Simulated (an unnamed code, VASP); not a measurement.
## Two plane-wave programs on SiSn7

```
Si Sn
1.0
     6.63308    0.00000    0.00000
     0.00000    6.63308    0.00000
     0.00000    0.00000    6.63308
Si Sn
1 7
Direct
  0.00000 0.00000 0.00000
  0.00000 0.50000 0.50000
  0.23890 0.76110 0.76110
  0.50000 0.00000 0.50000
  0.76110 0.23890 0.76110
  0.76110 0.76110 0.23890
  0.50000 0.50000 0.00000
  0.23890 0.23890 0.23890
```

Alike in both runs: functional PBE; k mesh 6 × 6 × 6; occupations gaussian, width 0.1 eV; no spin polarisation.

The unnamed code relaxed the structure, and its values are those at the end. VASP's run is a single point on that final structure, the one shown.

|  | VASP | unnamed code |
| --- | --- | --- |
| version | VASP 6.6.1 | unnamed code |
| potentials or method | VASP PAW PBE potentials, release 64 (Si, Sn_d) | scalar-relativistic, plane waves, PAW |
| plane-wave cutoff (eV) | 500 | 420 |
| valence electrons in the cell | 102 | 102 |

|  | VASP | unnamed code | unnamed code less VASP |
| --- | --- | --- | --- |
| gap on the k mesh at the Fermi level (eV) | none | none | - |
| pressure (GPa) | -2.0 | -2.0 | +0.03 |
| rms of the force components (eV/Å) | 0.007 | 0.007 | -0.0003 |

A gap of «none» marks a metal or a gap that the smearing closes. The unnamed code's warnings: stress scf threshold loose.

Cost of the runs:

- unnamed code: 58 s of wall time on 1 thread of an Intel Xeon Platinum 8259CL (Skylake/Cascade Lake), started by `dft run input.yaml --threads 1 --pin off --max-ram 2560MiB --backend cpu --events-out ev --progress --plain --runs-dir out`.

Each time is that of a single run on a shared host, so it is rough. The unnamed code's time covers its whole relaxation, of 2 steps. The unnamed code was a development build. These times show the scale of the cost.
